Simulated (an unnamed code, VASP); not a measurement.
## Ta2H in VASP and in the unnamed code

The input POSCAR:

```
Ta2H
1.0
    1.7204951073     -2.3714690318      0.0000000000
    1.7204951073      2.3714690318      0.0000000000
    0.0000000000      0.0000000000      4.7585693900
Ta H
2 1
Direct
    0.0144258296      0.5356387778      0.2660546373
    0.5000000000      0.0000000000      0.7354302300
    0.0000000000      0.0000000000      0.0000000000
```

File INCAR.step1:

```
SYSTEM = Ta2H
PREC = Accurate
ENCUT = 520
ISMEAR = 0
SIGMA = 0.05
LREAL = .FALSE.
LASPH = .TRUE.
NELM = 100
NBANDS = 18
GGA = PE
ALGO = Normal
EDIFF = 1E-4
LWAVE = .TRUE.
LCHARG = .FALSE.
```

Contents of INCAR.step2:

```
SYSTEM = Ta2H
PREC = Accurate
ENCUT = 520
EDIFF = 1E-6
ISMEAR = 0
SIGMA = 0.05
LREAL = .FALSE.
LASPH = .TRUE.
NELM = 100
ALGO = Normal
ISIF = 2
LWAVE = .FALSE.
LCHARG = .FALSE.
METAGGA = R2SCAN
LMIXTAU = .TRUE.
NBANDS = 18
ISTART = 1
```

The input KPOINTS:

```
Automatic mesh
0
G
  12 12 8
  0 0 0
```

Input for the unnamed code:

```yaml
crystal:
  lattice:
    - [1.7204951073, -2.3714690318, 0.0]
    - [1.7204951073, 2.3714690318, 0.0]
    - [0.0, 0.0, 4.75856939]
  atoms:
    - { symbol: Ta, position: [0.0144258296, 0.5356387778, 0.2660546373] }
    - { symbol: Ta, position: [0.5, 0.0, 0.73543023] }
    - { symbol: H, position: [0.0, 0.0, 0.0] }
basis:
  ecutwfc: 500
  fft_grid_basis: typed
kpoints:
  mp_grid: { grid: [12, 12, 8] }
hamiltonian:
  xc: r2scan
scf:
  occupations: { method: gaussian, width: 0.05 }
output:
  forces: true
  stress: true
  eigenvalues: true
  bader: true
  write_density: true
  volumetric_format: npy
```

Alike in both runs: task single point; functional r2SCAN; k mesh 12 × 12 × 8; occupations gaussian, width 0.05 eV; no spin polarisation.

```csv
,VASP,unnamed code
version,VASP 6.6.1,unnamed code
potentials or method,"VASP PAW PBE potentials, release 64 (Ta_pv, H)","scalar-relativistic, plane waves, PAW"
plane-wave cutoff (eV),520,500
valence electrons in the cell,23,27
```

The unnamed code gave:

* gap on the k mesh at the Fermi level (eV): none
* pressure (GPa): -0.4
* traceless stress, the component that is largest in VASP (GPa): -1.92
* rms of the force components (eV/Å): 0.440

Q: What did VASP give for the same quantities?

A: gap on the k mesh at the Fermi level (eV): none; pressure (GPa): 0.2; traceless stress, the component that is largest in VASP (GPa): -1.92; rms of the force components (eV/Å): 0.437.

VASP's potentials were made for PBE, not for r2SCAN. Atom by atom the forces differ by 0.008 eV/Å (rms over components). A gap of «none» marks a metal or a gap that the smearing closes. VASP's potentials hold 23 valence electrons a cell and the unnamed code's 27, so a difference there can come from the potentials and not from the codes.

Spin-orbit coupling is off throughout.

Cost of the runs:

|  | VASP | unnamed code |
| --- | --- | --- |
| wall time | not given | 108 s |
| run on | 1 core | 1 thread |
| processor | Intel Xeon 6975P-C | Arm Neoverse V2 |
| launch command | `mpirun -np 1 vasp_std > vasp.out` | `dft run input.yaml --threads 1 --pin off --max-ram 2560MiB --backend cpu --events-out ev --progress --plain --runs-dir out` |

Each run was timed once on a host shared with other jobs, which can slow it. A run may also have computed things that aren't shown. The unnamed code was a development build. These times show the scale of the cost.
